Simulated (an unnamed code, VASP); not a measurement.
**GeW in VASP and in the unnamed code**

```xyz
2
Lattice="0.0000 2.8614 2.8614 2.8614 0.0000 2.8614 2.8614 2.8614 0.0000" Properties=species:S:1:pos:R:3 pbc="T T T"
Ge    0.0000    0.0000    0.0000
W     4.2922    4.2922    4.2922
```

Change from the starting cell: species swapped into the SiGe type (F-43m, No. 216).

Alike in both runs: functional PBE; k mesh 6 × 6 × 6; occupations gaussian, width 0.2 eV; no spin polarisation.

The unnamed code relaxed the structure, and its values are those at the end. VASP's run is a single point on that final structure, the one shown.

|  | VASP | unnamed code |
| --- | --- | --- |
| version | VASP 6.6.1 | unnamed code |
| potentials or method | VASP PAW PBE potentials, release 64 (Ge_d, W_sv), cutoff 500 eV | scalar-relativistic, plane waves, PAW |
| valence electrons in the cell | 28 | 28 |

```tsv
	VASP	unnamed code	unnamed code less VASP
gap on the k mesh at the Fermi level (eV)	none	none	-
pressure (GPa)	-0.7	-0.8	-0.03
```

A gap of «none» marks a metal or a gap that the smearing closes. The functional is the same, so the differences come from potentials, cutoffs and numerics.

Spin-orbit coupling is off throughout.

Cost of the runs:

|  | VASP | unnamed code |
| --- | --- | --- |
| wall time | not given | 4.3 s |
| run on | 1 core | 1 thread |
| processor | AMD EPYC 7R13 (Zen 3) | Intel Xeon Gold 6455B (Sapphire Rapids) |
| launch command | `mpirun -np 1 vasp_std > vasp.out` | `dft run input.yaml --threads 1 --pin off --max-ram 2560MiB --backend cpu --events-out ev --progress --plain --runs-dir out` |

Each time is that of a single run on a host shared with other jobs, which can slow it. The unnamed code's time covers its whole relaxation, of 3 steps. The unnamed code was a development build.
